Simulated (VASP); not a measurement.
# Mg2BeS3 in VASP: relaxation of cell and atoms with PBE

Aim: the relaxation of cell and atoms of Mg2BeS3 with PBE.

Everything below comes from runs of VASP 6.6.1. Logs are shortened: lines on timing, memory, paths and dates and some standing lists are left out, and cuts for length are marked.

## (1) The cell of the first run

The typed cell holds 12 atoms: a = 3.800 Å, b = 3.800 Å, c = 17.600 Å, α = 90.00°, β = 90.00°, γ = 120.00°.

## (2) Relaxation of cell and atoms, PBE

The input, INCAR:

```
SYSTEM = Mg2BeS3
PREC = Accurate
ENCUT = 600
EDIFF = 1E-7
ISMEAR = 0
SIGMA = 0.15
LREAL = .FALSE.
LASPH = .TRUE.
NELM = 120
ALGO = Normal
ISIF = 3
LWAVE = .FALSE.
LCHARG = .FALSE.
GGA = PE
IBRION = 2
NSW = 36
EDIFFG = -0.08
GGA_COMPAT = .FALSE.
NELMIN = 4
```

The input, KPOINTS:

```
regular mesh
0
G
  4 4 1
  0 0 0
```

The input, POSCAR:

```
Mg2BeS3
1.0
    3.8000000000      0.0000000000      0.0000000000
   -1.9000000000      3.2908965300      0.0000000000
    0.0000000000      0.0000000000     17.6000000000
Mg Be S
4 2 6
Direct
    0.3333333300      0.6666666700      0.5800000000
    0.0000000000      0.0000000000      0.2450000000
    0.6666666700      0.3333333300      0.0800000000
    0.0000000000      0.0000000000      0.7450000000
    0.6666666700      0.3333333300      0.4490000000
    0.3333333300      0.6666666700      0.9490000000
    0.6666666700      0.3333333300      0.3270000000
    0.0000000000      0.0000000000      0.5000000000
    0.3332333300      0.6665666700      0.1630000000
    0.3333333300      0.6666666700      0.8270000000
    0.0000000000      0.0000000000      0.0000000000
    0.6666666700      0.3332333300      0.6630000000
```

Potentials or basis: VASP PAW PBE potentials, release 64 (Mg, Be, S).

Launch:

```console
> cat potpaw_PBE.64/Mg/POTCAR potpaw_PBE.64/Be/POTCAR potpaw_PBE.64/S/POTCAR > POTCAR
> mpirun -np 1 vasp_std > vasp.out
```

OUTCAR:

```text
SYSTEM = Mg2BeS3
   PREC = Accurate
   ENCUT = 600
   EDIFF = 1E-7
   ISMEAR = 0
   LREAL = .FALSE.
   LASPH = .TRUE.
   NELM = 120
   ISIF = 3
   GGA = PE
   IBRION = 2
   NSW = 36
   EDIFFG = -0.08
   NELMIN = 4

 ion  position               nearest neighbor table
   1  0.333  0.667  0.580-   8 2.61   8 2.61   8 2.61  12 2.64  12 2.64  12 2.64   4 3.64   4 3.64
                             4 3.64
   2  0.000  0.000  0.245-   9 2.63   7 2.63   7 2.63   9 2.63   7 2.63   9 2.63   3 3.64   3 3.64
                             3 3.64
   3  0.667  0.333  0.080-  11 2.61  11 2.61  11 2.61   9 2.64   9 2.64   9 2.64   2 3.64   2 3.64
                             2 3.64
   4  0.000  0.000  0.745-  12 2.63  10 2.63  10 2.63  10 2.63  12 2.63  12 2.63   1 3.64   1 3.64
                             1 3.64
   5  0.667  0.333  0.449-   7 2.15   8 2.37   8 2.37   8 2.37
   6  0.333  0.667  0.949-  10 2.15  11 2.37  11 2.37  11 2.37
   7  0.667  0.333  0.327-   5 2.15   2 2.63   2 2.63   2 2.63
   8  0.000  0.000  0.500-   5 2.37   5 2.37   5 2.37   1 2.61   1 2.61   1 2.61
   9  0.333  0.667  0.163-   2 2.63   2 2.63   2 2.63   3 2.64   3 2.64   3 2.64
  10  0.333  0.667  0.827-   6 2.15   4 2.63   4 2.63   4 2.63
  11  0.000  0.000  0.000-   6 2.37   6 2.37   6 2.37   3 2.61   3 2.61   3 2.61
  12  0.667  0.333  0.663-   4 2.63   4 2.63   4 2.63   1 2.64   1 2.64   1 2.64

  LATTYP: Found a hexagonal cell.
 ALAT       =     3.8000000000
 C/A-ratio  =     4.6315789474

  Lattice vectors:

 A1 = (   3.8000000000,   0.0000000000,   0.0000000000)
 A2 = (  -1.9000000000,   3.2908965300,   0.0000000000)
 A3 = (   0.0000000000,   0.0000000000,  17.6000000000)

Analysis of symmetry for initial positions (statically):
=====================================================================
 Subroutine PRICEL returns:
 Original cell was already a primitive cell.

 Routine SETGRP: Setting up the symmetry group for a
 hexagonal supercell.

 Subroutine GETGRP returns: Found  1 space group operations
 (whereof  1 operations were pure point group operations)
 out of a pool of 24 trial point group operations.

The static configuration has the point symmetry C_1 .

Analysis of symmetry for dynamics (positions and initial velocities):
=====================================================================
 Subroutine PRICEL returns:
 Original cell was already a primitive cell.

 Routine SETGRP: Setting up the symmetry group for a
 hexagonal supercell.

 Subroutine GETGRP returns: Found  1 space group operations
 (whereof  1 operations were pure point group operations)
 out of a pool of 24 trial point group operations.

The dynamic configuration has the point symmetry C_1 .

 Subroutine INISYM returns: Found  1 space group operations
 (whereof  1 operations are pure point group operations),
 and found     1 'primitive' translations

----------------------------------------------------------------------------------------

                                     Primitive cell

  volume of cell :     220.0952

  direct lattice vectors                    reciprocal lattice vectors
     3.800000000  0.000000000  0.000000000     0.263157895  0.151934282  0.000000000
    -1.900000000  3.290896530  0.000000000     0.000000000  0.303868563  0.000000000
     0.000000000  0.000000000 17.600000000     0.000000000  0.000000000  0.056818182

  length of vectors
     3.800000000  3.799999996 17.600000000     0.303868563  0.303868563  0.056818182

  position of ions in fractional coordinates (direct lattice)
     0.333333330  0.666666670  0.580000000
     0.000000000  0.000000000  0.245000000
     0.666666670  0.333333330  0.080000000
     0.000000000  0.000000000  0.745000000
     0.666666670  0.333333330  0.449000000
     0.333333330  0.666666670  0.949000000
     0.666666670  0.333333330  0.327000000
     0.000000000  0.000000000  0.500000000
     0.333233330  0.666566670  0.163000000
     0.333333330  0.666666670  0.827000000
     0.000000000  0.000000000  0.000000000
     0.666666670  0.333233330  0.663000000

  ion indices of the primitive-cell ions
   primitive index   ion index
                 1           1
                 2           2
                 3           3
                 4           4
                 5           5
                 6           6
                 7           7
                 8           8
                 9           9
                10          10
                11          11
                12          12

----------------------------------------------------------------------------------------

 KPOINTS: regular mesh

Automatic generation of k-mesh.
 Grid dimensions read from file:
 generate k-points for:    4    4    1

 Generating k-lattice:

  Cartesian coordinates                     Fractional coordinates (reciprocal lattice)
     0.065789474  0.037983570  0.000000000     0.250000000 -0.000000000  0.000000000
     0.000000000  0.075967141  0.000000000     0.000000000  0.250000000  0.000000000
     0.000000000  0.000000000  0.056818182     0.000000000  0.000000000  1.000000000

  Length of vectors
     0.075967141  0.075967141  0.056818182

  Shift w.r.t. Gamma in fractional coordinates (k-lattice)
     0.000000000  0.000000000  0.000000000

 Subroutine IBZKPT returns following result:
 ===========================================

 Found     10 irreducible k-points:

 Following reciprocal coordinates:
            Coordinates               Weight
  0.000000  0.000000  0.000000      1.000000
  0.250000  0.000000  0.000000      2.000000
  0.000000  0.250000  0.000000      2.000000
 -0.250000  0.250000  0.000000      2.000000
  0.500000  0.000000  0.000000      1.000000
  0.000000  0.500000  0.000000      1.000000
  0.500000  0.500000  0.000000      1.000000
  0.250000  0.250000  0.000000      2.000000
 -0.250000  0.500000  0.000000      2.000000
  0.500000  0.250000  0.000000      2.000000
   k-points           NKPTS =     10   k-points in BZ     NKDIM =     10   number of bands    NBANDS=     31
   number of dos      NEDOS =    301   number of ions     NIONS =     12
   total plane-waves  NPLWV = 129600
   dimension x,y,z NGX =    30 NGY =   30 NGZ =  144
   dimension x,y,z NGXF=    60 NGYF=   60 NGZF=  288
   ions per type =               4   2   6
   NGX,Y,Z   is equivalent  to a cutoff of  13.12, 13.12, 13.60 a.u.
   NGXF,Y,Z  is equivalent  to a cutoff of  26.25, 26.25, 27.20 a.u.
 SYSTEM =  Mg2BeS3
   PREC   = accura    normal or accurate (medium, high low for compatibility)
   ISTART =      0    job   : 0-new  1-cont  2-samecut
   ICHARG =      2    charge: 1-file 2-atom 10-const
   ISPIN  =      1    spin polarized calculation?
   LNONCOLLINEAR =      F non collinear calculations
   LSORBIT =      F    spin-orbit coupling
   LASPH  =      T    aspherical Exc in radial PAW
   ENCUT  =  600.0 eV  44.10 Ry    6.64 a.u.   7.59  7.59 35.15*2*pi/ulx,y,z
   NELM   =    120;   NELMIN=  4; NELMDL= -5     # of ELM steps
   EDIFF  = 0.1E-06   stopping-criterion for ELM
   LREAL  =      F    real-space projection
   EDIFFG = -.8E-01   stopping-criterion for IOM
   NSW    =     36    number of steps for IOM
   IBRION =      2    ionic relax: 0-MD 1-quasi-New 2-CG
   NFREE  =      1    steps in history (QN), initial steepest desc. (CG)
   ISIF   =      3    stress and relaxation
   ISYM   =      2    0-nonsym 1-usesym 2-fastsym
   POTIM  = 0.5000    time-step for ionic-motion
   TEBEG  =    0.0;   TEEND  =   0.0 temperature during run
   PSTRESS=    0.0 pullay stress
   NELECT =      48.0000    total number of electrons
   NUPDOWN=      -1.0000    fix difference up-down
   EMIN   =  10.00;   EMAX   =-10.00  energy-range for DOS
   EFERMI =   0.00;   METHOD = LEGACY
   ISMEAR =     0;   SIGMA  =   0.15  broadening in eV -4-tet -1-fermi 0-gaus
   EFERMI_NEDOS =   21; number of points for ismear=-14 and -15
   IALGO  =     38    algorithm
   IMIX   =      4    mixing-type and parameters
     AMIX     =   0.40;   BMIX     =  1.00
     AMIX_MAG =   1.60;   BMIX_MAG =  1.00
  volume/ion in A,a.u.               =      18.34       123.77
  Fermi-wavevector in a.u.,A,eV,Ry     =   0.985413  1.862161 13.211792  0.971039
  Thomas-Fermi vector in A             =   2.116718
   LORBIT       =      0    0 simple, 1 ext, 2 COOP (PROOUT), +10 PAW based schemes
   GGA     = PE    functional components
   LHFCALC =     F    Hartree Fock is set to
   AEXX    =    0.0000 exact exchange contribution
   IVDW    =     0    specifies the selected vdW correction
   LEPSILON=     F    determine dielectric tensor
   LRPA    =     F    only Hartree local field effects (RPA)
 conjugate gradient relaxation of ions
 non-spin polarized calculation
 Gauss-broadening in eV      SIGMA  =   0.15
  energy-cutoff  :      600.00
  volume of cell :      220.10
 maximum number of plane-waves:      7365
   NGX = 15   NGY = 15   NGZ = 71

--------------------------------------- Ionic step        1  -------------------------------------------

 number of electron      48.0000011 magnetization

 Free energy of the ion-electron system (eV)
  ---------------------------------------------------
  ext. energy  EPLUGINS =         0.00000000
  ---------------------------------------------------
  free energy    TOTEN  =       -50.68852890 eV

  energy without entropy =      -50.68780859  energy(sigma->0) =      -50.68816875

 E-fermi :   4.4796     XC(G=0):  -9.2539

 val. band max:        4.1798782008   @ k =   0.0000   0.0000   0.0000
 cond. band min:       4.7788090790   @ k =   0.5000   0.5000   0.0000
 fundamental gap:      0.5989308782
 Fermi energy:         4.4795555414

 k-point     1 :       0.0000    0.0000    0.0000
  band No.  band energies     occupation
      1     -10.5577      2.00000
      2     -10.5484      2.00000
      3      -9.0368      2.00000
      4      -8.9903      2.00000
      5      -7.3567      2.00000
      6      -7.2843      2.00000
[... 460 lines left out ...]
  FREE ENERGIE OF THE ION-ELECTRON SYSTEM (eV)
  ---------------------------------------------------
  free  energy   TOTEN  =       -51.6718024622 eV

  energy  without entropy=      -51.6718024621  energy(sigma->0) =      -51.67180246

[... ionic steps 4 to 8 ...]

--------------------------------------- Ionic step        9  -------------------------------------------

 number of electron      47.9999994 magnetization

------------------------ aborting loop because EDIFF is reached ----------------------------------------

  FORCE on cell =-STRESS in cart. coord.  units (eV):
  Direction    XX          YY          ZZ          XY          YZ          ZX
  --------------------------------------------------------------------------------------
  -------------------------------------------------------------------------------------
  Total       -0.2507759     -0.2507749      0.0139166      0.0000620     -0.0000670      0.0000001
  in kB       -1.9210013     -1.9209942      0.1066044      0.0004747     -0.0005129      0.0000007
  external PRESSURE =      -1.2451304 kB  Pullay stress =       0.0000000 kB
[... 77 lines left out ...]
  energy  without entropy=      -52.2818976546  energy(sigma->0) =      -52.28189765

--------------------------------------- Ionic step       11  -------------------------------------------

 number of electron      47.9999994 magnetization

 Free energy of the ion-electron system (eV)
  ---------------------------------------------------
  ext. energy  EPLUGINS =         0.00000000
  ---------------------------------------------------
  free energy    TOTEN  =       -52.28362041 eV

  energy without entropy =      -52.28362041  energy(sigma->0) =      -52.28362041

 E-fermi :   4.5537     XC(G=0):  -9.4592

 val. band max:        3.8961641027   @ k =   0.0000   0.0000   0.0000
 cond. band min:       6.2649076769   @ k =   0.5000   0.0000   0.0000
 fundamental gap:      2.3687435743
 Fermi energy:         4.5536554089

 k-point     1 :       0.0000    0.0000    0.0000
  band No.  band energies     occupation
      1      -9.6197      2.00000
      2      -9.5698      2.00000
      3      -8.8455      2.00000
      4      -8.6784      2.00000
      5      -7.9456      2.00000
      6      -7.7954      2.00000
[... 368 lines left out ...]
  FREE ENERGIE OF THE ION-ELECTRON SYSTEM (eV)
  ---------------------------------------------------
  free  energy   TOTEN  =       -52.2836204111 eV

  energy  without entropy=      -52.2836204111  energy(sigma->0) =      -52.28362041

 reached required accuracy - stopping structural energy minimisation
```

Run time: 12 min. Hardware: 1 thread of Oxide Virtual Turin-like, shared host; peak memory 0.38 GiB.

Results:

```yaml
Free_energy: -52.2836 eV
Relaxed_volume: 17.38 Å³/atom
Relaxed_cell: a = 3.670 Å, b = 3.670 Å, c = 17.881 Å, α = 90.00°, β = 90.00°, γ = 120.00°
Space_group_after_relaxing_to_0.1_Å: P6_3mc (No. 186)
Energy_gained_by_relaxing: 132.9 meV/atom
Ionic_steps: 11
Pressure_after_relaxing: 0.1 GPa
Largest_force_after_relaxing: 0.062 eV/Å
Band_gap_on_the_k_mesh: 2.37 eV (least direct gap 2.67 eV)
```

Forces on the atoms (eV/Å):
```
Mg   0.000  0.000  0.042
Mg   0.000  0.000  0.016
Mg   0.000  0.000  0.042
Mg   0.000  0.000  0.016
Be   0.000  0.000 -0.062
Be   0.000  0.000 -0.062
S    0.000  0.000  0.041
S    0.000  0.000 -0.010
S    0.000  0.000 -0.028
S    0.000  0.000  0.041
S    0.000  0.000 -0.010
S    0.000  0.000 -0.028
```

Step by step:
```
step  energy change (eV)  largest force (eV/Å)  pressure (GPa)  volume (Å³)
   1              0.0000                2.1659           -4.61       220.10
   2             -0.9729                1.1477            1.24       203.71
   3             -0.9833                1.0819            2.15       201.90
   4             -1.3895                0.6676            1.60       203.28
   5             -1.5350                0.4391            1.64       204.52
   6             -1.5359                0.4219            1.67       204.63
   7             -1.5805                0.1754           -0.94       211.34
   8             -1.5830                0.2197           -0.48       210.06
   9             -1.5928                0.0909           -0.12       209.16
  10             -1.5934                0.1193           -0.01       208.88
  11             -1.5951                0.0617            0.08       208.56
```

Final structure:
```cif
data_structure
_symmetry_space_group_name_H-M 'P 1'
_symmetry_Int_Tables_number 1
_cell_length_a 3.6699
_cell_length_b 3.6699
_cell_length_c 17.8810
_cell_angle_alpha 90.000
_cell_angle_beta 90.000
_cell_angle_gamma 120.000
_cell_volume 208.56
loop_
_atom_site_label
_atom_site_type_symbol
_atom_site_fract_x
_atom_site_fract_y
_atom_site_fract_z
_atom_site_occupancy
Mg1 Mg 0.33333 0.66663 0.58901 1
Mg2 Mg 0.99999 0.99999 0.26016 1
Mg3 Mg 0.66663 0.33330 0.08901 1
Mg4 Mg 0.00000 0.99999 0.76016 1
Be1 Be 0.66667 0.33333 0.43897 1
Be2 Be 0.33333 0.66666 0.93897 1
S1 S 0.66666 0.33332 0.32790 1
S2 S 0.00000 0.99999 0.48601 1
S3 S 0.33330 0.66663 0.16194 1
S4 S 0.33333 0.66665 0.82790 1
S5 S 0.99999 0.99999 0.98601 1
S6 S 0.66667 0.33330 0.66194 1
```

Levels at points of the mesh, in eV from the valence-band top:
```csv
k point,band 20,band 21,band 22,band 23,band 24,band 25,band 26,band 27,band 28,band 29
"(0.00, 0.00, 0.00)",-0.71,-0.02,-0.02,0.00,0.00,2.67,2.89,3.81,4.14,4.68
"(0.50, 0.00, 0.00)",-1.79,-1.71,-1.42,-0.68,-0.58,2.37,2.37,2.97,3.72,4.18
"(0.00, 0.50, 0.00)",-1.79,-1.71,-1.42,-0.68,-0.58,2.37,2.37,2.97,3.72,4.18
"(0.50, 0.50, 0.00)",-1.79,-1.71,-1.42,-0.68,-0.58,2.37,2.37,2.97,3.72,4.18
```

Caveat: the k points lie up to 0.49 Å⁻¹ apart in the final cell; the relaxation stopped at a loose force limit of 0.08 eV/Å, so its end isn't a converged minimum. A k mesh can miss the band edges.
